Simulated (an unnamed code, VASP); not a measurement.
Two plane-wave programs on Al

```xyz
6
Lattice="2.8575 0.0000 0.0000 0.0000 2.8575 0.0000 0.0000 0.0000 26.1027" Properties=species:S:1:pos:R:3 pbc="T T T"
Al    0.7144    0.7144    8.0000
Al    2.1431    2.1431   10.0205
Al    0.7144    0.7144   12.0411
Al    2.1431    2.1431   14.0616
Al    0.7144    0.7144   16.0822
Al    2.1431    2.1431   18.1027
```

Alike in both runs: task single point; functional PBE; k mesh 14 × 14 × 1; occupations fermi-dirac, width 0.08 eV; no spin polarisation.

```csv
,VASP,unnamed code
version,VASP 6.6.1,unnamed code
potentials or method,"VASP PAW PBE potentials, release 64 (Al)","PAW with the unnamed code's default frozen-core files, scalar-relativistic"
plane-wave cutoff (eV),520,420
valence electrons in the cell,18,18
```

VASP gave:

- rms of the force components (eV/Å): 0.039

Task: What did the unnamed code give for the same quantities?

Result: rms of the force components (eV/Å): 0.040.

Atom by atom the forces differ by 0.000 eV/Å (rms over components). The functional is the same, so the differences come from potentials, cutoffs and numerics.

How long it took:

|  | VASP | unnamed code |
| --- | --- | --- |
| wall time | not given | 7 s |
| run on | 1 core | 2 threads |
| processor | AMD EPYC 9R45 (Zen 5) | Arm Neoverse V1 |
| launch command | `mpirun -np 1 vasp_std > vasp.out` | `dft run input.yaml --threads 2 --pin off --max-ram 4096MiB --backend cpu --events-out ev --progress --plain --runs-dir out` |

Each run was timed once on a shared host, so it is rough. A time includes anything else that the run computed. The unnamed code was a development build. These times show the scale of the cost.
